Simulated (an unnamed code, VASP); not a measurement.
One calculation of LiBr, two programs

The input INCAR:

```
PREC = Accurate
ENCUT = 750
EDIFF = 1E-6
ISMEAR = -1
SIGMA = 0.05
LREAL = False
LASPH = True
NELM = 120
ALGO = Normal
ISIF = 2
LWAVE = False
LCHARG = False
GGA = PS
NBANDS = 12
GGA_COMPAT = False
```

File KPOINTS:

```
regular mesh
0
Gamma
  8 8 8
```

Contents of POSCAR:

```
LiBr
1.0
    0.0000000000      2.6944985299      2.6944985299
    2.6944985299      0.0000000000      2.6944985299
    2.6944985299      2.6944985299      0.0000000000
Br Li
1 1
Direct
    0.5000000000      0.5000000000      0.5000000000
    0.0000000000      0.0000000000      0.0000000000
```

Contents of input.yaml:

```yaml
crystal:
  lattice:
    - [0.0, 2.6944985299, 2.6944985299]
    - [2.6944985299, 0.0, 2.6944985299]
    - [2.6944985299, 2.6944985299, 0.0]
  atoms:
    - { symbol: Br, position: [0.5, 0.5, 0.5] }
    - { symbol: Li, position: [0.0, 0.0, 0.0] }
kpoints:
  mp_grid: { grid: [8, 8, 8] }
scf:
  occupations: { method: fermi_dirac, width: 0.05 }
hamiltonian:
  xc: pbesol
  pseudopotentials: { kind: all_electron, lapw: { basis_error: 0.0005 } }
output:
  forces: true
  stress: true
  eigenvalues: true
```

Change from the starting cell: volume scaled by 0.94.

Alike in both runs: task single point; functional PBEsol; k mesh 8 × 8 × 8; occupations fermi-dirac, width 0.05 eV; no spin polarisation.

```csv
,VASP,unnamed code
version,VASP 6.6.1,unnamed code
potentials or method,"VASP PAW PBE potentials, release 64 (Br, Li_sv), cutoff 750 eV","all-electron LAPW, scalar-relativistic"
```

|  | VASP | unnamed code | unnamed code less VASP |
| --- | --- | --- | --- |
| gap on the k mesh at the Fermi level (eV) | 5.04 | 5.04 | -0.003 |
| least direct gap on the mesh (eV) | 5.04 | 5.04 | -0.003 |
| pressure (GPa) | 0.3 | 0.3 | 0.00 |

VASP's potentials were made for PBE, not for PBEsol. The unnamed code ran all-electron here, and VASP with PAW potentials.

Run times:

|  | VASP | unnamed code |
| --- | --- | --- |
| wall time | not given | 3.2 s |
| run on | 1 core | 1 thread |
| processor | Intel Xeon Platinum 8559C (Emerald Rapids) | Arm Neoverse V2 |
| launch command | `mpirun -np 1 vasp_std > vasp.out` | `dft run input.yaml --threads 1 --pin off --max-ram 3072MiB --backend cpu --events-out ev --progress --plain --runs-dir out` |

Each time is that of a single run on a shared host, so it is rough. A time includes anything else that the run computed. The unnamed code was a development build.
